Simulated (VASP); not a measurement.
# MnAs (Fm-3m) in VASP: notebook

MnAs is run at these levels: PBEsol; tasks: single point, relaxation of cell and atoms.

Program: VASP 6.6.1. These are calculated values, not measurements. Logs are shortened: lines on timing, memory, paths and dates and some standing lists are left out, and cuts for length are marked.

## Step 1: The cell of the first run

It takes space group Fm-3m (No. 225, cubic). The conventional cell has a = 5.053 Å, b = 5.053 Å, c = 5.053 Å, α = 90.00°, β = 90.00°, γ = 90.00°. Mn (site symmetry m-3m) has 6 As at 2.53 Å within 3.3 Å. Within 3.3 Å of As (site symmetry m-3m) lie 6 Mn at 2.53 Å.

## Step 2: Single point, PBEsol, collinear spin, ferromagnetic start

The input, INCAR:

```
  PREC = Accurate
  ENCUT = 520
  EDIFF = 1E-6
  ISMEAR = 0
  SIGMA = 0.1
  LREAL = F
  LASPH = T
  NELM = 150
  ALGO = Normal
  ISIF = 2
  LWAVE = F
  LCHARG = F
  ISPIN = 2
  MAGMOM = 3.68 0
  LORBIT = 11
  LMAXMIX = 4
  GGA = PS
  NBANDS = 20
```

The input, KPOINTS:

```
regular mesh
0
Gamma
  14 14 14
```

The input, POSCAR:

```
MnAs
1.0
    0.0000000000      2.5267120876      2.5267120876
    2.5267120876      0.0000000000      2.5267120876
    2.5267120876      2.5267120876      0.0000000000
Mn As
1 1
Direct
    0.0000000000      0.0000000000      0.0000000000
    0.5000000000      0.5000000000      0.5000000000
```

Potentials or basis: VASP PAW PBE potentials, release 64 (Mn_pv, As).

Run with:

```sh
> cat potpaw_PBE.64/Mn_pv/POTCAR potpaw_PBE.64/As/POTCAR > POTCAR
> mpirun -np 1 vasp_std > vasp.out
```

OUTCAR:

```text
PREC = Accurate
   ENCUT = 520
   EDIFF = 1E-6
   ISMEAR = 0
   LREAL = F
   LASPH = T
   NELM = 150
   ISIF = 2
   ISPIN = 2
   LORBIT = 11
   GGA = PS

 ion  position               nearest neighbor table
   1  0.000  0.000  0.000-   2 2.53   2 2.53   2 2.53   2 2.53   2 2.53   2 2.53
   2  0.500  0.500  0.500-   1 2.53   1 2.53   1 2.53   1 2.53   1 2.53   1 2.53

  LATTYP: Found a face centered cubic cell.
 ALAT       =     5.0534241752

  Lattice vectors:

 A1 = (   0.0000000000,   2.5267120876,   2.5267120876)
 A2 = (   2.5267120876,   0.0000000000,   2.5267120876)
 A3 = (   2.5267120876,   2.5267120876,   0.0000000000)

Analysis of symmetry for initial positions (statically):
=====================================================================
 Subroutine PRICEL returns:
 Original cell was already a primitive cell.

 Routine SETGRP: Setting up the symmetry group for a
 face centered cubic supercell.

 Subroutine GETGRP returns: Found 48 space group operations
 (whereof 48 operations were pure point group operations)
 out of a pool of 48 trial point group operations.

The static configuration has the point symmetry O_h .

Analysis of symmetry for dynamics (positions and initial velocities):
=====================================================================
 Subroutine PRICEL returns:
 Original cell was already a primitive cell.

 Routine SETGRP: Setting up the symmetry group for a
 face centered cubic supercell.

 Subroutine GETGRP returns: Found 48 space group operations
 (whereof 48 operations were pure point group operations)
 out of a pool of 48 trial point group operations.

The dynamic configuration has the point symmetry O_h .

Analysis of structural, dynamic, and magnetic symmetry:
=====================================================================
 Subroutine PRICEL returns:
 Original cell was already a primitive cell.

 Routine SETGRP: Setting up the symmetry group for a
 face centered cubic supercell.

 Subroutine GETGRP returns: Found 48 space group operations
 (whereof 48 operations were pure point group operations)
 out of a pool of 48 trial point group operations.

The overall configuration has the point symmetry O_h .

 Subroutine INISYM returns: Found 48 space group operations
 (whereof 48 operations are pure point group operations),
 and found     1 'primitive' translations

----------------------------------------------------------------------------------------

                                     Primitive cell

  volume of cell :      32.2624

  direct lattice vectors                    reciprocal lattice vectors
     0.000000000  2.526712088  2.526712088    -0.197885625  0.197885625  0.197885625
     2.526712088  0.000000000  2.526712088     0.197885625 -0.197885625  0.197885625
     2.526712088  2.526712088  0.000000000     0.197885625  0.197885625 -0.197885625

  length of vectors
     3.573310502  3.573310502  3.573310502     0.342747956  0.342747956  0.342747956

  position of ions in fractional coordinates (direct lattice)
     0.000000000  0.000000000  0.000000000
     0.500000000  0.500000000  0.500000000

  ion indices of the primitive-cell ions
   primitive index   ion index
                 1           1
                 2           2

----------------------------------------------------------------------------------------

 KPOINTS: regular mesh

Automatic generation of k-mesh.
 Grid dimensions read from file:
 generate k-points for:   14   14   14

 Generating k-lattice:

  Cartesian coordinates                     Fractional coordinates (reciprocal lattice)
    -0.014134687  0.014134687  0.014134687     0.071428571  0.000000000  0.000000000
     0.014134687 -0.014134687  0.014134687     0.000000000  0.071428571  0.000000000
     0.014134687  0.014134687 -0.014134687     0.000000000  0.000000000  0.071428571

  Length of vectors
     0.024481997  0.024481997  0.024481997

  Shift w.r.t. Gamma in fractional coordinates (k-lattice)
     0.000000000  0.000000000  0.000000000

 Subroutine IBZKPT returns following result:
 ===========================================

 Found    104 irreducible k-points:

 Following reciprocal coordinates:
            Coordinates               Weight
  0.000000  0.000000  0.000000      1.000000
  0.071429  0.000000  0.000000      8.000000
  0.142857  0.000000  0.000000      8.000000
  0.214286  0.000000  0.000000      8.000000
  0.285714  0.000000  0.000000      8.000000
  0.357143  0.000000  0.000000      8.000000
[... 16 lines left out ...]
  0.214286  0.142857  0.000000     24.000000
  0.285714  0.142857  0.000000     24.000000
 [... further k-points ...]
   k-points           NKPTS =    104   k-points in BZ     NKDIM =    104   number of bands    NBANDS=     20
   number of dos      NEDOS =    301   number of ions     NIONS =      2
   total plane-waves  NPLWV =  21952
   dimension x,y,z NGX =    28 NGY =   28 NGZ =   28
   dimension x,y,z NGXF=    56 NGYF=   56 NGZF=   56
   ions per type =               1   1
   NGX,Y,Z   is equivalent  to a cutoff of  13.03, 13.03, 13.03 a.u.
   NGXF,Y,Z  is equivalent  to a cutoff of  26.05, 26.05, 26.05 a.u.
 SYSTEM =  unknown system
   PREC   = accura    normal or accurate (medium, high low for compatibility)
   ISTART =      0    job   : 0-new  1-cont  2-samecut
   ICHARG =      2    charge: 1-file 2-atom 10-const
   ISPIN  =      2    spin polarized calculation?
   LNONCOLLINEAR =      F non collinear calculations
   LSORBIT =      F    spin-orbit coupling
   LASPH  =      T    aspherical Exc in radial PAW
   ENCUT  =  520.0 eV  38.22 Ry    6.18 a.u.   6.64  6.64  6.64*2*pi/ulx,y,z
   NELM   =    150;   NELMIN=  2; NELMDL= -5     # of ELM steps
   EDIFF  = 0.1E-05   stopping-criterion for ELM
   LREAL  =      F    real-space projection
   EDIFFG = 0.1E-04   stopping-criterion for IOM
   NSW    =      0    number of steps for IOM
   IBRION =     -1    ionic relax: 0-MD 1-quasi-New 2-CG
   NFREE  =      0    steps in history (QN), initial steepest desc. (CG)
   ISIF   =      2    stress and relaxation
   ISYM   =      2    0-nonsym 1-usesym 2-fastsym
   POTIM  = 0.5000    time-step for ionic-motion
   TEBEG  =    0.0;   TEEND  =   0.0 temperature during run
   PSTRESS=    0.0 pullay stress
   NELECT =      18.0000    total number of electrons
   NUPDOWN=      -1.0000    fix difference up-down
   EMIN   =  10.00;   EMAX   =-10.00  energy-range for DOS
   EFERMI =   0.00;   METHOD = LEGACY
   ISMEAR =     0;   SIGMA  =   0.10  broadening in eV -4-tet -1-fermi 0-gaus
   EFERMI_NEDOS =   21; number of points for ismear=-14 and -15
   IALGO  =     38    algorithm
   IMIX   =      4    mixing-type and parameters
     AMIX     =   0.40;   BMIX     =  1.00
     AMIX_MAG =   1.60;   BMIX_MAG =  1.00
  volume/ion in A,a.u.               =      16.13       108.86
  Fermi-wavevector in a.u.,A,eV,Ry     =   1.347721  2.546823 24.712958  1.816351
  Thomas-Fermi vector in A             =   2.475448
   LORBIT       =     11    0 simple, 1 ext, 2 COOP (PROOUT), +10 PAW based schemes
   GGA     = PS    functional components
   LHFCALC =     F    Hartree Fock is set to
   AEXX    =    0.0000 exact exchange contribution
   IVDW    =     0    specifies the selected vdW correction
   LEPSILON=     F    determine dielectric tensor
   LRPA    =     F    only Hartree local field effects (RPA)
 spin polarized calculation
 Gauss-broadening in eV      SIGMA  =   0.10
  energy-cutoff  :      520.00
  volume of cell :       32.26
 maximum number of plane-waves:       893
   NGX = 13   NGY = 13   NGZ = 13

 number of electron      18.0000013 magnetization       3.4790279

 Free energy of the ion-electron system (eV)
  ---------------------------------------------------
  ext. energy  EPLUGINS =         0.00000000
  ---------------------------------------------------
  free energy    TOTEN  =       -14.85809881 eV

  energy without entropy =      -14.85250571  energy(sigma->0) =      -14.85530226

 E-fermi :   7.3047     XC(G=0): -11.5710

 val. band max:        7.2948127961   @ k =   0.1429   0.1429   0.0000
 cond. band min:       7.3223241106   @ k =  -0.0714   0.0714   0.0000
 fundamental gap:      0.0275113145
 Fermi energy:         7.3047211355

 spin component 1

 k-point     1 :       0.0000    0.0000    0.0000
  band No.  band energies     occupation
      1     -42.6157      1.00000
      2     -42.6157      1.00000
      3     -42.6157      1.00000
      4      -6.2876      1.00000
      5       4.2475      1.00000
      6       4.2475      1.00000
[... 12 lines left out ...]
     19      20.3158      0.00000
     20      20.3158      0.00000
[... 507 lines left out ...]
 k-point    24 :       0.2857    0.1429    0.0000
  band No.  band energies     occupation
      1     -42.6224      1.00000
      2     -42.6175      1.00000
      3     -42.6171      1.00000
      4      -5.2191      1.00000
      5       2.7546      1.00000
      6       3.6024      1.00000
[... 12 lines left out ...]
     19      21.2969      0.00000
     20      24.3237      0.00000

 [... further k-points ...]

 spin component 2

 k-point     1 :       0.0000    0.0000    0.0000
  band No.  band energies     occupation
      1     -39.0511      1.00000
      2     -39.0511      1.00000
      3     -39.0511      1.00000
      4      -6.1642      1.00000
      5       7.1878      0.95087
      6       7.1878      0.95086
[... 12 lines left out ...]
     19      21.4188      0.00000
     20      21.4188      0.00000
[... 507 lines left out ...]
 k-point    24 :       0.2857    0.1429    0.0000
  band No.  band energies     occupation
      1     -39.0598      1.00000
      2     -39.0535      1.00000
      3     -39.0529      1.00000
      4      -5.1242      1.00000
      5       3.7339      1.00000
      6       5.2598      1.00000
[... 12 lines left out ...]
     19      21.9918      0.00000
     20      24.7998      0.00000

 [... further k-points ...]

------------------------ aborting loop because EDIFF is reached ----------------------------------------

  FORCE on cell =-STRESS in cart. coord.  units (eV):
  Direction    XX          YY          ZZ          XY          YZ          ZX
  --------------------------------------------------------------------------------------
  -------------------------------------------------------------------------------------
  Total        0.0633343      0.0633343      0.0633343     -0.0000000     -0.0000000     -0.0000000
  in kB        3.1452315      3.1452315      3.1452315     -0.0000000     -0.0000000     -0.0000000
  external PRESSURE =       3.1452315 kB  Pullay stress =       0.0000000 kB

 VOLUME and BASIS-vectors are now :
 -----------------------------------------------------------------------------
  energy-cutoff  :      520.00
  volume of cell :       32.26
      direct lattice vectors                 reciprocal lattice vectors
     0.000000000  2.526712088  2.526712088    -0.197885625  0.197885625  0.197885625
     2.526712088  0.000000000  2.526712088     0.197885625 -0.197885625  0.197885625
     2.526712088  2.526712088  0.000000000     0.197885625  0.197885625 -0.197885625

 POSITION                                       TOTAL-FORCE (eV/Angst)
 -----------------------------------------------------------------------------------
      0.00000      0.00000      0.00000        -0.000000     -0.000000     -0.000000
      2.52671      2.52671      2.52671         0.000000      0.000000      0.000000
 -----------------------------------------------------------------------------------
    total drift:                               -0.000000     -0.000000      0.000000

  FREE ENERGIE OF THE ION-ELECTRON SYSTEM (eV)
  ---------------------------------------------------
  free  energy   TOTEN  =       -14.8580988085 eV

  energy  without entropy=      -14.8525057145  energy(sigma->0) =      -14.85530226

 total charge

# of ion       s       p       d       tot
------------------------------------------
    1        0.299   6.236   5.062  11.597
    2        1.230   1.558   0.053   2.841
--------------------------------------------------
tot          1.529   7.794   5.115  14.438

 magnetization (x)

# of ion       s       p       d       tot
------------------------------------------
    1        0.069   0.031   3.331   3.431
    2        0.014  -0.109   0.014  -0.081
--------------------------------------------------
tot          0.082  -0.078   3.346   3.350
```

It took 90 s on 1 thread of Intel Xeon Platinum 8488C (Sapphire Rapids), shared host; peak memory 0.25 GiB.

Results:

```yaml
Free_energy: -14.8581 eV
Pressure: 0.3 GPa
Net_moment: 3.48 μB per cell
Site_moments: Mn +3.43; As -0.08 μB
Valence_electrons_inside_the_program's_atomic_spheres: Mn 11.60; As 2.84
```

Caveat: the PAW data sets were made with another functional, which shifts forces and pressure a little; a cell with one magnetic atom can't hold antiferromagnetic order, which such compounds often take.

## Step 3: Relaxation of cell and atoms, PBEsol, collinear spin, ferromagnetic start

The input, INCAR:

```
ALGO = Normal
EDIFF = 1E-6
EDIFFG = -0.01
ENCUT = 600
GGA = PS
IBRION = 2
ISIF = 3
ISMEAR = 0
ISPIN = 2
LASPH = True
LCHARG = False
LMAXMIX = 4
LORBIT = 11
LREAL = False
LWAVE = False
MAGMOM = 3.68 0
NELM = 150
NSW = 80
PREC = Accurate
SIGMA = 0.1
```

The input, KPOINTS:

```
k-points
0
Gamma
  14 14 14
```

The input, POSCAR:

```
MnAs
1.0
    0.0000000000      2.5254955295      2.5254955295
    2.5254955295      0.0000000000      2.5254955295
    2.5254955295      2.5254955295      0.0000000000
Mn As
1 1
Direct
    0.0000000000      0.0000000000      0.0000000000
    0.5000000000      0.5000000000      0.5000000000
```

Potentials or basis: VASP PAW PBE potentials, release 64 (Mn_pv, As).

Run with:

```sh
> cat potpaw_PBE.64/Mn_pv/POTCAR potpaw_PBE.64/As/POTCAR > POTCAR
> mpirun -np 1 vasp_std > vasp.out
```

It took 3.7 min on 1 thread of Intel Xeon Platinum 8488C (Sapphire Rapids), shared host; peak memory 0.27 GiB.

Results (log left out):

| Item | Value |
| --- | --- |
| Free energy | -14.8581 eV |
| Relaxed volume | 16.19 Å³/atom |
| Relaxed cell | a = 3.577 Å, b = 3.577 Å, c = 3.577 Å, α = 60.00°, β = 60.00°, γ = 60.00° |
| Space group after relaxing (to 0.1 Å) | Fm-3m (No. 225) |
| Energy gained by relaxing | 0.1 meV/atom |
| Ionic steps | 3 |
| Pressure after relaxing | 0.0 GPa |
| Net moment | 3.49 μB per cell |
| Site moments | Mn +3.44; As -0.08 μB |
| Valence electrons inside the program's atomic spheres | Mn 11.59; As 2.84 |

The path:
| step | energy change (eV) | largest force (eV/Å) | pressure (GPa) | volume (Å³) |
| --- | --- | --- | --- | --- |
| 1 | 0.0000 | 0.0000 | 0.45 | 32.22 |
| 2 | -0.0002 | 0.0000 | -0.14 | 32.43 |
| 3 | -0.0002 | 0.0000 | 0.03 | 32.37 |

Final structure:
```
Mn As
1.0
     0.00000    2.52956    2.52956
     2.52956    0.00000    2.52956
     2.52956    2.52956    0.00000
Mn As
1 1
Direct
  0.00000 0.00000 0.00000
  0.50000 0.50000 0.50000
```

Levels at points of the mesh, in eV from the Fermi level:
Spin up:
```tsv
k point	band 7	band 8	band 9	band 10	band 11	band 12	band 13	band 14	band 15
(0.00, 0.00, 0.00)	-3.06	-2.78	-2.78	1.02	1.02	1.02	5.65	9.89	9.89
(0.50, 0.00, 0.00)	-4.22	-2.38	-2.38	-1.84	3.28	3.28	4.21	6.17	6.17
(0.50, 0.50, 0.00)	-2.46	-2.22	-2.22	-1.89	-1.89	-1.18	2.06	6.07	14.95
```
Spin down:
| k point | band 5 | band 6 | band 7 | band 8 | band 9 | band 10 |
| --- | --- | --- | --- | --- | --- | --- |
| (0.00, 0.00, 0.00) | -0.11 | -0.11 | -0.11 | -0.09 | -0.09 | 1.04 |
| (0.50, 0.00, 0.00) | -6.49 | -2.64 | -2.64 | 0.94 | 0.94 | 1.32 |
| (0.50, 0.50, 0.00) | -5.37 | -1.74 | -1.74 | -1.41 | 0.37 | 1.26 |

Caveat: the PAW data sets were made with another functional, which shifts forces and pressure a little; a cell with one magnetic atom can't hold antiferromagnetic order, which such compounds often take.
